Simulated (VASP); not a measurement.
Wanted: the native input for a VASP 6.6.1 run.

- Task: relaxation of cell and atoms
- Functional: LDA
- Potentials or basis: VASP PAW LDA potentials, release 64 (Ga_d, Pt)
- Cutoff: 500 eV
- k mesh: 9 × 9 × 9
- Occupations: fermi-dirac, width 0.05 eV
- Spin: no spin polarisation
- Dipole correction: no
- Further INCAR settings: ALGO = Normal; EDIFF = 1e-07; IBRION = 2; EDIFFG = -0.005; NSW = 70; ISIF = 3

The structure of GaPt3 lies in POSCAR:

```
GaPt3
1.0
    3.9098775800      0.0000000000      0.0000000000
    0.0000000000      3.9098775800      0.0000000000
    0.0000000000      0.0000000000      3.9098775800
Ga Pt
1 3
Direct
    0.0000000000      0.0000000000      0.0000000000
    0.0000000000      0.5000000000      0.5000000000
    0.5000000000      0.5000000000      0.0000000000
    0.5000000000      0.0000000000      0.5000000000
```

These files were run (other wordings do the same):

INCAR

```
PREC = Accurate
ENCUT = 500
EDIFF = 1E-7
ISMEAR = -1
SIGMA = 0.05
LREAL = F
LASPH = T
NELM = 120
ALGO = Normal
ISIF = 3
LWAVE = F
LCHARG = F
IBRION = 2
NSW = 70
EDIFFG = -0.005
GGA_COMPAT = F
NELMIN = 4
```

KPOINTS

```
regular mesh
0
Gamma
  9 9 9
```

Potentials or basis: VASP PAW LDA potentials, release 64 (Ga_d, Pt).

Command:

```sh
$ cat potpaw_LDA.64/Ga_d/POTCAR potpaw_LDA.64/Pt/POTCAR > POTCAR
$ mpirun -np 1 vasp_std > vasp.out
```

It gave:

The relaxed volume is 14.47 Å³/atom and the relaxed cell is a = 3.868 Å, b = 3.868 Å, c = 3.868 Å, α = 90.00°, β = 90.00°, γ = 90.00°. The space group after relaxing (to 0.1 Å) is Pm-3m (No. 221), the energy gained by relaxing is 12.0 meV/atom and the ionic steps are 4. The pressure after relaxing is 0.0 GPa and the band gap on the k mesh is zero (an odd number of electrons rules out a gap without spin polarisation).

Caveat: spin-orbit coupling is left out, which moves the levels of the heavy elements.

Wall time 2 min on 1 thread of Intel(R) Xeon(R) Processor (Emerald Rapids), with other jobs on the host, peak memory 0.19 GiB.
